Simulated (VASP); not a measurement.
Input of a VASP 6.6.1 run:

File INCAR:

```
SYSTEM = CdS
PREC     = Accurate       ! precision mode
ENCUT    = 520            ! plane-wave cutoff, eV
EDIFF    = 1E-6           ! SCF threshold, eV
ISMEAR   = -1             ! smearing method
SIGMA    = 0.02           ! smearing width, eV
LREAL    = .False.        ! projectors in reciprocal space
LASPH    = .True.         ! aspherical terms in the spheres
NELM     = 60             ! most SCF steps
ALGO     = Normal         ! electronic algorithm
ISIF     = 2              ! what is computed and relaxed
LWAVE    = .False.        ! write WAVECAR
LCHARG   = .False.        ! write CHGCAR
GGA      = PE             ! functional
IBRION   = 2              ! ionic algorithm
NSW      = 80             ! ionic steps
EDIFFG   = -0.02          ! ionic threshold
```

KPOINTS

```
regular mesh
0
Gamma
  13 13 13
  0 0 0
```

Contents of POSCAR:

```
CdS
1.0
    0.0000000000      2.9165000000      2.8873350000
    2.9165000000      0.0000000000      2.8873350000
    2.9165000000      2.9165000000      0.0000000000
Cd S
1 1
Direct
    0.0000000000      0.0000000000      0.0000000000
    0.2500000000      0.2500000000      0.2500000000
```

Potentials or basis: VASP PAW PBE potentials, release 64 (Cd, S).

Run with:

```console
$ cat potpaw_PBE.64/Cd/POTCAR potpaw_PBE.64/S/POTCAR > POTCAR
$ mpirun -np 1 vasp_std > vasp.out
```

Problem. Predict the band gap on the k mesh.

Solution. 1.15 eV.

Stress tensor (GPa, compression positive):
```
3.86 0.00 0.00
0.00 3.86 0.00
0.00 0.00 4.00
```

Caveat: the cell differs from its parent crystal (z stretched by -1 %). A k mesh can miss the band edges.

Time and hardware: the PBE relaxation behind this (2 atoms in its input) took 2.1 min of wall time on one MPI rank of virtual AMD Turin. The host was shared with other jobs, which can slow a run.
